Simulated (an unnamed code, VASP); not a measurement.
# One calculation of Ti12Si, two programs

```
CELL_PARAMETERS angstrom
5.70996 0.00000 0.00000
-2.85498 4.94497 0.00000
0.00000 0.00000 21.59326
ATOMIC_POSITIONS crystal
Ti 0.33333 0.16667 0.18524
Ti 0.33333 0.66667 0.18524
Ti 0.83333 0.16667 0.18524
Ti 0.83333 0.66667 0.18524
Ti 0.16667 0.33333 0.28944
Ti 0.16667 0.83333 0.28944
Ti 0.66667 0.33333 0.28944
Ti 0.66667 0.83333 0.28944
Ti 0.00000 0.00000 0.39333
Ti 0.00000 0.50000 0.39333
Ti 0.50000 0.00000 0.39333
Ti 0.50000 0.50000 0.39333
Si 0.16667 0.33333 0.53689
```

Alike in both runs: task single point; functional PBE; dispersion D3(BJ); k mesh 6 × 6 × 1; occupations gaussian, width 0.1 eV; no spin polarisation.

|  | VASP | unnamed code |
| --- | --- | --- |
| version | VASP 6.6.1 | unnamed code |
| potentials or method | VASP PAW PBE potentials, release 64 (Ti_sv, Si) | scalar-relativistic, plane waves, PAW |
| plane-wave cutoff (eV) | 520 | 420 |
| valence electrons in the cell | 148 | 148 |

The unnamed code gave:

- gap on the k mesh at the Fermi level (eV): none
- rms of the force components (eV/Å): 0.502

Task: Estimate VASP's values.

Result: gap on the k mesh at the Fermi level (eV): none; rms of the force components (eV/Å): 0.501.

Atom by atom the forces differ by 0.007 eV/Å (rms over components). A gap of «none» marks a metal or a gap that the smearing closes.

Time and hardware:

- unnamed code: 9 s of wall time on 2 threads of an AMD EPYC 9R45 (Zen 5), started by `dft run input.yaml --threads 2 --pin off --max-ram 6144MiB --backend cpu --events-out ev --progress --plain --runs-dir out`.

Each run was timed once on a shared host, so it is rough. A time includes anything else that the run computed. The unnamed code was a development build. These times show the scale of the cost.
